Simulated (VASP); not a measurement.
Here is a VASP 6.6.1 calculation.

File INCAR:

```
SYSTEM = Al2Ru
  PREC = Accurate
  ENCUT = 520
  EDIFF = 1E-6
  ISMEAR = 0
  SIGMA = 0.03
  LREAL = .FALSE.
  LASPH = .TRUE.
  NELM = 60
  ALGO = Normal
  ISIF = 2
  LWAVE = .FALSE.
  LCHARG = .FALSE.
  GGA = CA
  NBANDS = 29
```

The input KPOINTS:

```
Automatic mesh
0
G
  10 10 10
  0 0 0
```

Contents of POSCAR:

```
Al2Ru
1.0
    0.0000000000      3.7883790305      4.1648508091
    2.4434604016      0.0000000000      4.1648508091
    2.4434604016      3.7883790305      0.0000000000
Al Ru
4 2
Direct
    0.0788992938      0.4211007062      0.0788992938
    0.4211007062      0.0788992938      0.4211007062
    0.1711007062      0.8288992938      0.1711007062
    0.8288992938      0.1711007062      0.8288992938
    0.7500000000      0.7500000000      0.7500000000
    0.5000000000      0.5000000000      0.5000000000
```

Potentials or basis: VASP PAW LDA potentials, release 64 (Al, Ru_pv).

Command:

```bash
$ cat potpaw_LDA.64/Al/POTCAR potpaw_LDA.64/Ru_pv/POTCAR > POTCAR
$ mpirun -np 1 vasp_std > vasp.out
```

**Question.** What does it give for the largest force?

**Answer.** 0.281 eV/Å.

**Question.** What does it give for the band gap on the k mesh?

**Answer.** 0.46 eV (least direct gap 1.23 eV).

Forces on the atoms (eV/Å):
```
Al   0.000 -0.281  0.000
Al   0.000  0.281  0.000
Al   0.000  0.281  0.000
Al   0.000 -0.281  0.000
Ru   0.000  0.000  0.000
Ru   0.000  0.000  0.000
```

 A k mesh can miss the band edges.

Timing: the LDA single point behind this (6 atoms in its input) took 4.5 min of wall time on one MPI rank of Intel Xeon Platinum 8559C (Emerald Rapids). The host was shared, so the time is rough.
